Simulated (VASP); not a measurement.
# PtSe2 in VASP: notebook, part 2 of 2

VASP 6.6.1.

### 3 Single point, PBE+D3(BJ)

This run uses another cell than the first one.

Input file INCAR:

```
  ALGO = Normal
  DIPOL = 0.5 0.5 0.500
  EDIFF = 1E-6
  ENCUT = 400
  GGA = PE
  GGA_COMPAT = False
  IDIPOL = 3
  ISIF = 2
  ISMEAR = 0
  IVDW = 12
  LASPH = True
  LCHARG = True
  LDIPOL = True
  LELF = True
  LREAL = False
  LVACPOTAV = True
  LVHAR = True
  LWAVE = False
  NBANDS = 18
  NELM = 120
  NELMDL = -8
  PREC = Accurate
  SIGMA = 0.1
```

Input file KPOINTS:

```
k-points
0
Gamma
  9 9 1
```

Input file POSCAR:

```
PtSe2
1.0
    3.3175241600      0.0000000000      0.0000000000
   -1.6587620800      2.8730602002      0.0000000000
    0.0000000000      0.0000000000     32.0000000000
Pt Se
1 2
Direct
    0.0000000000      0.0000000000      0.5000000000
    0.3333333333      0.6666666667      0.5486650622
    0.3333333333      0.6666666667      0.4513349378
```

Potentials or basis: VASP PAW PBE potentials, release 64 (Pt, Se).

On the command line:

```console
cat potpaw_PBE.64/Pt/POTCAR potpaw_PBE.64/Se/POTCAR > POTCAR
mpirun -np 1 vasp_std > vasp.out
```

OUTCAR:

```text
EDIFF = 1E-6
   ENCUT = 400
   GGA = PE
   ISIF = 2
   ISMEAR = 0
   IVDW = 12
   LASPH = True
   LREAL = False
   NELM = 120
   NELMDL = -8
   PREC = Accurate
 IVDW          = 12

 ion  position               nearest neighbor table
   1  0.000  0.000  0.500-   2 2.47   3 2.47   2 2.47   3 2.47   2 2.47   3 2.47
   2  0.333  0.667  0.549-   1 2.47   1 2.47   1 2.47
   3  0.333  0.667  0.451-   1 2.47   1 2.47   1 2.47

  LATTYP: Found a hexagonal cell.
 ALAT       =     3.3175241600
 C/A-ratio  =     9.6457473877

  Lattice vectors:

 A1 = (   3.3175241600,   0.0000000000,   0.0000000000)
 A2 = (  -1.6587620800,   2.8730602002,   0.0000000000)
 A3 = (   0.0000000000,   0.0000000000,  32.0000000000)

Analysis of symmetry for initial positions (statically):
=====================================================================
 Subroutine PRICEL returns:
 Original cell was already a primitive cell.

 Routine SETGRP: Setting up the symmetry group for a
 hexagonal supercell.

 Subroutine GETGRP returns: Found 12 space group operations
 (whereof 12 operations were pure point group operations)
 out of a pool of 24 trial point group operations.

The static configuration has the point symmetry D_3h.

Analysis of symmetry for dynamics (positions and initial velocities):
=====================================================================
 Subroutine PRICEL returns:
 Original cell was already a primitive cell.

 Routine SETGRP: Setting up the symmetry group for a
 hexagonal supercell.

 Subroutine GETGRP returns: Found 12 space group operations
 (whereof 12 operations were pure point group operations)
 out of a pool of 24 trial point group operations.

The dynamic configuration has the point symmetry D_3h.

 Subroutine INISYM returns: Found 12 space group operations
 (whereof 12 operations are pure point group operations),
 and found     1 'primitive' translations

----------------------------------------------------------------------------------------

                                     Primitive cell

  volume of cell :     305.0063

  direct lattice vectors                    reciprocal lattice vectors
     3.317524160  0.000000000  0.000000000     0.301429606  0.174030464  0.000000000
    -1.658762080  2.873060200  0.000000000     0.000000000  0.348060928  0.000000000
     0.000000000  0.000000000 32.000000000     0.000000000  0.000000000  0.031250000

  length of vectors
     3.317524160  3.317524160 32.000000000     0.348060928  0.348060928  0.031250000

  position of ions in fractional coordinates (direct lattice)
     0.000000000  0.000000000  0.500000000
     0.333333333  0.666666667  0.548665062
     0.333333333  0.666666667  0.451334938

  ion indices of the primitive-cell ions
   primitive index   ion index
                 1           1
                 2           2
                 3           3

----------------------------------------------------------------------------------------

 KPOINTS: k-points

Automatic generation of k-mesh.
 Grid dimensions read from file:
 generate k-points for:    9    9    1

 Generating k-lattice:

  Cartesian coordinates                     Fractional coordinates (reciprocal lattice)
[... 23 lines left out ...]
  0.222222  0.111111  0.000000     12.000000
  0.333333  0.111111  0.000000     12.000000
  0.444444  0.111111  0.000000      6.000000
  0.222222  0.222222  0.000000      6.000000
  0.333333  0.222222  0.000000     12.000000
  0.333333  0.333333  0.000000      2.000000
   k-points           NKPTS =     12   k-points in BZ     NKDIM =     12   number of bands    NBANDS=     18
   number of dos      NEDOS =    301   number of ions     NIONS =      3
   total plane-waves  NPLWV = 120960
   dimension x,y,z NGX =    24 NGY =   24 NGZ =  210
   dimension x,y,z NGXF=    48 NGYF=   48 NGZF=  420
   ions per type =               1   2
   NGX,Y,Z   is equivalent  to a cutoff of  12.03, 12.03, 10.91 a.u.
   NGXF,Y,Z  is equivalent  to a cutoff of  24.05, 24.05, 21.82 a.u.
 SYSTEM =  unknown system
   PREC   = accura    normal or accurate (medium, high low for compatibility)
   ISTART =      0    job   : 0-new  1-cont  2-samecut
   ICHARG =      2    charge: 1-file 2-atom 10-const
   ISPIN  =      1    spin polarized calculation?
   LNONCOLLINEAR =      F non collinear calculations
   LSORBIT =      F    spin-orbit coupling
   LASPH  =      T    aspherical Exc in radial PAW
   ENCUT  =  400.0 eV  29.40 Ry    5.42 a.u.   5.41  5.41 52.18*2*pi/ulx,y,z
   NELM   =    120;   NELMIN=  2; NELMDL= -8     # of ELM steps
   EDIFF  = 0.1E-05   stopping-criterion for ELM
   LREAL  =      F    real-space projection
   EDIFFG = 0.1E-04   stopping-criterion for IOM
   NSW    =      0    number of steps for IOM
   IBRION =     -1    ionic relax: 0-MD 1-quasi-New 2-CG
   NFREE  =      0    steps in history (QN), initial steepest desc. (CG)
   ISIF   =      2    stress and relaxation
   ISYM   =      2    0-nonsym 1-usesym 2-fastsym
   POTIM  = 0.5000    time-step for ionic-motion
   TEBEG  =    0.0;   TEEND  =   0.0 temperature during run
   PSTRESS=    0.0 pullay stress
   NELECT =      22.0000    total number of electrons
   NUPDOWN=      -1.0000    fix difference up-down
   EMIN   =  10.00;   EMAX   =-10.00  energy-range for DOS
   EFERMI =   0.00;   METHOD = LEGACY
   ISMEAR =     0;   SIGMA  =   0.10  broadening in eV -4-tet -1-fermi 0-gaus
   EFERMI_NEDOS =   21; number of points for ismear=-14 and -15
   IALGO  =     38    algorithm
   IMIX   =      4    mixing-type and parameters
     AMIX     =   0.40;   BMIX     =  1.00
     AMIX_MAG =   1.60;   BMIX_MAG =  1.00
  volume/ion in A,a.u.               =     101.67       686.09
  Fermi-wavevector in a.u.,A,eV,Ry     =   0.681469  1.287790  6.318546  0.464400
  Thomas-Fermi vector in A             =   1.760261
   LORBIT       =      0    0 simple, 1 ext, 2 COOP (PROOUT), +10 PAW based schemes
   GGA     = PE    functional components
   LHFCALC =     F    Hartree Fock is set to
   AEXX    =    0.0000 exact exchange contribution
   IVDW    =    12    specifies the selected vdW correction
   LEPSILON=     F    determine dielectric tensor
   LRPA    =     F    only Hartree local field effects (RPA)
 non-spin polarized calculation
 Gauss-broadening in eV      SIGMA  =   0.10
  energy-cutoff  :      400.00
  volume of cell :      305.01
 maximum number of plane-waves:      5673
 NGX is ok and might be reduce to    24
   NGX = 11   NGY = 11   NGZ =105

 dipolmoment           0.000000      0.000000      0.000000 electrons x Angstroem

 number of electron      22.0000000 magnetization

 dipolmoment           0.000000      0.000000     -0.000000 electrons x Angstroem

 Free energy of the ion-electron system (eV)
  ---------------------------------------------------
  ext. energy  EPLUGINS =         0.00000000
  ---------------------------------------------------
  free energy    TOTEN  =       -12.42883679 eV

  energy without entropy =      -12.42144962  energy(sigma->0) =      -12.42514320

 E-fermi :  -2.4556     XC(G=0):  -2.4779

 val. band max:       -2.5799759856   @ k =   0.2222   0.1111   0.0000
 cond. band min:      -2.4325117248   @ k =   0.3333   0.3333   0.0000
 fundamental gap:      0.1474642608
 Fermi energy:        -2.4555712452

 k-point     1 :       0.0000    0.0000    0.0000
  band No.  band energies     occupation
      1     -18.4627      2.00000
      2     -16.9292      2.00000
      3      -9.9236      2.00000
      4      -7.6732      2.00000
      5      -7.6732      2.00000
      6      -7.1166      2.00000
[... 229 lines left out ...]
      5      -8.1125      2.00000
      6      -7.8153      2.00000
[... 10 lines left out ...]
     17       6.2968      0.00000
     18       6.4892      0.00000

------------------------ aborting loop because EDIFF is reached ----------------------------------------

 Edisp (eV)   -1.07321

 E8    (eV) :    -0.4896

  FORCE on cell =-STRESS in cart. coord.  units (eV):
  Direction    XX          YY          ZZ          XY          YZ          ZX
  --------------------------------------------------------------------------------------
  -------------------------------------------------------------------------------------
  Total       6.07175     6.07175     4.80743     0.00000     0.00000     0.00000
  in kB      31.89447    31.89447    25.25310     0.00000     0.00000     0.00000
  external pressure =       29.68 kB  Pullay stress =        0.00 kB

 VOLUME and BASIS-vectors are now :
 -----------------------------------------------------------------------------
  energy-cutoff  :      400.00
  volume of cell :      305.01
      direct lattice vectors                 reciprocal lattice vectors
     3.317524160  0.000000000  0.000000000     0.301429606  0.174030464  0.000000000
    -1.658762080  2.873060200  0.000000000     0.000000000  0.348060928  0.000000000
     0.000000000  0.000000000 32.000000000     0.000000000  0.000000000  0.031250000

 POSITION                                       TOTAL-FORCE (eV/Angst)
 -----------------------------------------------------------------------------------
      0.00000      0.00000     16.00000         0.000000      0.000000      0.000000
     -0.00000      1.91537     17.55728        -0.000000     -0.000000      1.553110
     -0.00000      1.91537     14.44272         0.000000     -0.000000     -1.553110
 -----------------------------------------------------------------------------------
    total drift:                                0.000000     -0.000000     -0.000000

  FREE ENERGIE OF THE ION-ELECTRON SYSTEM (eV)
  ---------------------------------------------------
  free  energy   TOTEN  =       -13.5020486903 eV

  energy  without entropy=      -13.4946615206  energy(sigma->0) =      -13.49835511

 vacuum level on the upper side and lower side of the slab         2.243         2.243
```

stdout:

```text
POSCAR found type information on POSCAR PtSe
 POSCAR found :  2 types and       3 ions
 scaLAPACK will be used
 LDA part: xc-table for (Slater+PW92), standard interpolation
 POSCAR, INCAR and KPOINTS ok, starting setup
 FFT: planning ... GRIDC
 FFT: planning ... GRID_SOFT
 FFT: planning ... GRID
 WAVECAR not read
 entering main loop
 -----------------------------------------------------------------------------
|                                                                             |
|           W    W    AA    RRRRR   N    N  II  N    N   GGGG   !!!           |
|           W    W   A  A   R    R  NN   N  II  NN   N  G    G  !!!           |
|           W    W  A    A  R    R  N N  N  II  N N  N  G       !!!           |
|           W WW W  AAAAAA  RRRRR   N  N N  II  N  N N  G  GGG   !            |
|           WW  WW  A    A  R   R   N   NN  II  N   NN  G    G                |
|           W    W  A    A  R    R  N    N  II  N    N   GGGG   !!!           |
|                                                                             |
|     Did not find any points to average over, which means that no vacuum     |
|     field-free region was found. Please increase the size of  your cell     |
|     in the dimension of the dipole correction to obtain accurate            |
|     workfunction values.                                                    |
|                                                                             |
 -----------------------------------------------------------------------------
```

Wall time 3.5 min (1 thread of Intel Xeon 8481C, shared host); peak memory 0.35 GiB.

Results:

| Item | Value |
| --- | --- |
| Free energy | -13.5020 eV |
| Largest force | 1.553 eV/Å |
| Band gap on the k mesh | zero (bands 11 and 12 overlap by 1.24 eV) |
| Dispersion energy per atom | -0.358 eV |

Forces on the atoms (eV/Å):
```
Pt   0.000  0.000  0.000
Se   0.000  0.000  1.553
Se   0.000  0.000 -1.553
```

Caveat: spin-orbit coupling is left out, which moves the levels of the heavy elements.

### 4 Single point, PBE+D3(BJ)

This run uses another cell than the first one.

INCAR, as its differences from that of step 3:

```diff
@@ -11,8 +11,5 @@
   LASPH = True
-  LCHARG = True
+  LCHARG = False
   LDIPOL = True
-  LELF = True
   LREAL = False
-  LVACPOTAV = True
-  LVHAR = True
   LWAVE = False
```

Input file KPOINTS:

```
k-points
0
Gamma
  15 15 1
```

Input file POSCAR:

```
PtSe2
1.0
    3.5659183294      0.0000000000      0.0000000000
   -1.7829591647      3.0881758611      0.0000000000
    0.0000000000      0.0000000000     32.0000000000
Pt Se
1 2
Direct
    0.0000000000      0.0000000000      0.5000000000
    0.3333333333      0.6666666667      0.5471036114
    0.3333333333      0.6666666667      0.4528963886
```

Potentials or basis: VASP PAW PBE potentials, release 64 (Pt, Se).

On the command line:

```console
cat potpaw_PBE.64/Pt/POTCAR potpaw_PBE.64/Se/POTCAR > POTCAR
mpirun -np 1 vasp_std > vasp.out
```

OUTCAR:

```text
EDIFF = 1E-6
   ENCUT = 400
   GGA = PE
   ISIF = 2
   ISMEAR = 0
   IVDW = 12
   LASPH = True
   LREAL = False
   NELM = 120
   NELMDL = -8
   PREC = Accurate
 IVDW          = 12

 ion  position               nearest neighbor table
   1  0.000  0.000  0.500-   2 2.55   3 2.55   2 2.55   3 2.55   2 2.55   3 2.55
   2  0.333  0.667  0.547-   1 2.55   1 2.55   1 2.55
   3  0.333  0.667  0.453-   1 2.55   1 2.55   1 2.55

  LATTYP: Found a hexagonal cell.
 ALAT       =     3.5659183294
 C/A-ratio  =     8.9738454569

  Lattice vectors:

[... 706 lines left out ...]
  FORCE on cell =-STRESS in cart. coord.  units (eV):
  Direction    XX          YY          ZZ          XY          YZ          ZX
  --------------------------------------------------------------------------------------
  -------------------------------------------------------------------------------------
  Total      -0.01656    -0.01656    -0.02298     0.00000     0.00000     0.00000
  in kB      -0.07530    -0.07530    -0.10449     0.00000     0.00000     0.00000
  external pressure =       -0.09 kB  Pullay stress =        0.00 kB

 VOLUME and BASIS-vectors are now :
 -----------------------------------------------------------------------------
  energy-cutoff  :      400.00
  volume of cell :      352.39
      direct lattice vectors                 reciprocal lattice vectors
     3.565918329  0.000000000  0.000000000     0.280432671  0.161907878  0.000000000
    -1.782959165  3.088175861  0.000000000     0.000000000  0.323815756  0.000000000
     0.000000000  0.000000000 32.000000000     0.000000000  0.000000000  0.031250000

 POSITION                                       TOTAL-FORCE (eV/Angst)
 -----------------------------------------------------------------------------------
      0.00000      0.00000     16.00000        -0.000000     -0.000000      0.000000
     -0.00000      2.05878     17.50732        -0.000000      0.000000      0.001730
     -0.00000      2.05878     14.49268         0.000000      0.000000     -0.001730
 -----------------------------------------------------------------------------------
    total drift:                                0.000000     -0.000000     -0.000000

  FREE ENERGIE OF THE ION-ELECTRON SYSTEM (eV)
  ---------------------------------------------------
  free  energy   TOTEN  =       -13.8584373165 eV

  energy  without entropy=      -13.8513613223  energy(sigma->0) =      -13.85489932

 vacuum level on the upper side and lower side of the slab         1.859         1.859
```

OSZICAR:

```text
N       E                     dE             d eps       ncg     rms          rms(c)
DAV:   1     0.162139464163E+03    0.16214E+03   -0.59304E+03   972   0.693E+02
DAV:   2     0.493931614305E+01   -0.15720E+03   -0.14829E+03  1620   0.142E+02
DAV:   3    -0.131676125901E+02   -0.18107E+02   -0.17869E+02  1156   0.617E+01
[... 16 lines left out ...]
DAV:  20    -0.129241182465E+02   -0.14450E-04   -0.83581E-07   882   0.344E-03    0.120E-03
DAV:  21    -0.129241215354E+02   -0.32889E-05   -0.15427E-07  1058   0.138E-03    0.878E-04
DAV:  22    -0.129241242837E+02   -0.27483E-05   -0.65744E-08  1004   0.129E-03    0.184E-04
DAV:  23    -0.129241257625E+02   -0.14788E-05   -0.35293E-08  1046   0.383E-04    0.144E-04
DAV:  24    -0.129241263352E+02   -0.57277E-06   -0.80348E-09  1002   0.266E-04
   1 F= -.13858437E+02 E0= -.13854899E+02  d E =-.707599E-02
```

Run time: 4.8 min. Hardware: 1 thread of Intel Xeon 8481C, shared host; peak memory 0.42 GiB.

What came out:

- Free energy: -13.8584 eV
- Band gap on the k mesh: zero (bands 11 and 12 overlap by 0.97 eV)
- Dispersion energy per atom: -0.311 eV

Caveat: spin-orbit coupling is left out, which moves the levels of the heavy elements.

### 5 Summary

| level | cell | k mesh | gap on the mesh (eV) | largest force (eV/Å) |
| --- | --- | --- | --- | --- |
| revPBE+D3(BJ) | a = 3.566, b = 3.566, c = 23.529 Å, angles 90.0, 90.0, 120.0°, 3 atoms, atomic positions A | 9 × 9 × 1 | none | 0.05 |
| PBE+D3(BJ) | a = 3.318, b = 3.318, c = 32.000 Å, angles 90.0, 90.0, 120.0°, 3 atoms, atomic positions B | 9 × 9 × 1 | none | 1.55 |
| PBE+D3(BJ) | a = 3.566, b = 3.566, c = 32.000 Å, angles 90.0, 90.0, 120.0°, 3 atoms, atomic positions A | 15 × 15 × 1 | none | - |

Alike in all rows: task single point; potentials or basis VASP PAW PBE potentials, release 64 (Pt, Se); no spin polarisation; cutoff (eV) 400; smearing gaussian 0.1 eV.

Caveats: spin-orbit coupling is left out, which moves the levels of the heavy elements; the PAW data sets were made with another functional, which shifts forces and pressure a little (at least some runs).

Absolute energies hang on the potentials; compare differences alone.

The gap in the log of VASP goes by the Fermi energy; the results here count the filled bands.